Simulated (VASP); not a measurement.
Crystal: Ga3As2N.

```
Ga As N
1.0
    -1.88504    1.88504    7.99754
     1.88504   -1.88504    7.99754
     1.88504    1.88504   -7.99754
Ga As N
3 2 1
Cartesian
  0.0000 0.0000 13.3292
  0.0000 0.0000 2.6658
  0.0000 0.0000 7.9975
  1.8850 0.0000 1.3329
  1.8850 0.0000 6.6646
  0.0000 1.8850 3.9988
```

| Quantity | Value |
| --- | --- |
| Program | VASP 6.6.1 |
| Task | relaxation of cell and atoms |
| Functional | PBE |
| Potentials or basis | VASP PAW PBE potentials, release 64 (Ga_d, As, N) |
| Cutoff | 600 eV |
| k mesh | 6 × 6 × 6 |
| Occupations | gaussian, width 0.1 eV |
| Spin | no spin polarisation |

At the start: pressure 6.0 GPa; volume 18.95 Å³/atom.

Task: Where does the relaxation end?

Result: Over 7 steps the energy falls by 240.6 meV/atom and the volume is 19.12 Å³/atom (+0.9 %); space group I-4m2 (No. 119, to 0.1 Å) before and after.

Step by step:
```csv
step,energy change (eV),largest force (eV/Å),pressure (GPa),volume (Å³)
1,0.0000,3.8333,5.95,113.67
2,-0.9187,1.0652,-4.35,125.64
3,-0.9208,1.0825,-4.63,126.19
4,-1.3093,0.9336,-1.76,118.68
5,-1.3964,0.7833,1.23,113.46
6,-1.4435,0.0323,0.21,114.69
7,-1.4435,0.0297,0.14,114.71
```

Final structure:
```
Ga As N
1.0
    -1.89686    1.89686    7.97038
     1.89686   -1.89686    7.97038
     1.89686    1.89686   -7.97038
Ga As N
3 2 1
Direct
  0.81073 0.81073 0.00000
  0.18927 0.18927 0.00000
  0.50000 0.50000 0.00000
  0.09434 0.59434 0.50000
  0.40566 0.90566 0.50000
  0.75000 0.25000 0.50000
```

Timing: the PBE cell relaxation behind this (6 atoms in its input) took 29 min of wall time on one MPI rank of Intel Xeon 6975P-C (Granite Rapids). Command: `mpirun -np 1 vasp_std > vasp.out`. The host was shared, so the time is rough.
